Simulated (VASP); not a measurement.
Wanted: the native input for a VASP 6.6.1 run.

```yaml
Task: single point
Functional: PBEsol
Potentials_or_basis: VASP PAW PBE potentials, release 64 (Mo_sv, Se)
Cutoff: 500 eV
k_mesh: 6 × 6 × 2
Occupations: gaussian, width 0.1 eV
Spin: no spin polarisation
Dipole_correction: no
Further_INCAR_settings: ALGO = Normal; EDIFF = 1e-06; NBANDS = 35
```

The structure of MoSe2 lies in POSCAR:

```
MoSe2
1.0
    3.2685285699      0.0000000000      0.0000000000
   -1.6342642850      2.8306287745      0.0000000000
    0.0000000000      0.0000000000     13.0950318665
Mo Se
2 4
Direct
    0.3333333333      0.6666666667      0.2500000000
    0.6666666667      0.3333333333      0.7500000000
    0.3333333333      0.6666666667      0.6228546753
    0.6666666667      0.3333333333      0.1228546753
    0.3333333333      0.6666666667      0.8771453247
    0.6666666667      0.3333333333      0.3771453247
```

These files were run (other wordings do the same):

INCAR

```
SYSTEM = MoSe2
PREC     = Accurate       ! precision mode
ENCUT    = 500            ! plane-wave cutoff, eV
EDIFF    = 1E-6           ! SCF threshold, eV
ISMEAR   = 0              ! smearing method
SIGMA    = 0.1            ! smearing width, eV
LREAL    = .FALSE.        ! projectors in reciprocal space
LASPH    = .TRUE.         ! aspherical terms in the spheres
NELM     = 120            ! most SCF steps
ALGO     = Normal         ! electronic algorithm
ISIF     = 2              ! what is computed and relaxed
LWAVE    = .FALSE.        ! write WAVECAR
LCHARG   = .FALSE.        ! write CHGCAR
GGA      = PS             ! functional
NBANDS   = 35             ! bands
GGA_COMPAT= .FALSE.
```

KPOINTS

```
Automatic mesh
0
G
  6 6 2
  0 0 0
```

Potentials or basis: VASP PAW PBE potentials, release 64 (Mo_sv, Se).

Command:

```bash
$ cat potpaw_PBE.64/Mo_sv/POTCAR potpaw_PBE.64/Se/POTCAR > POTCAR
$ mpirun -np 1 vasp_std > vasp.out
```

It gave:

* Pressure: 0.4 GPa
* Largest force: 0.042 eV/Å
* Band gap on the k mesh: 0.90 eV (least direct gap 1.49 eV)

Caveat: the PAW data sets were made with another functional, which shifts forces and pressure a little; this functional lacks dispersion, which binds layers or chains, so the pressure and a relaxed spacing across them are unreliable.

Wall time 78 s on 1 thread of AMD EPYC 7R13 (shared host), peak memory 0.23 GiB.
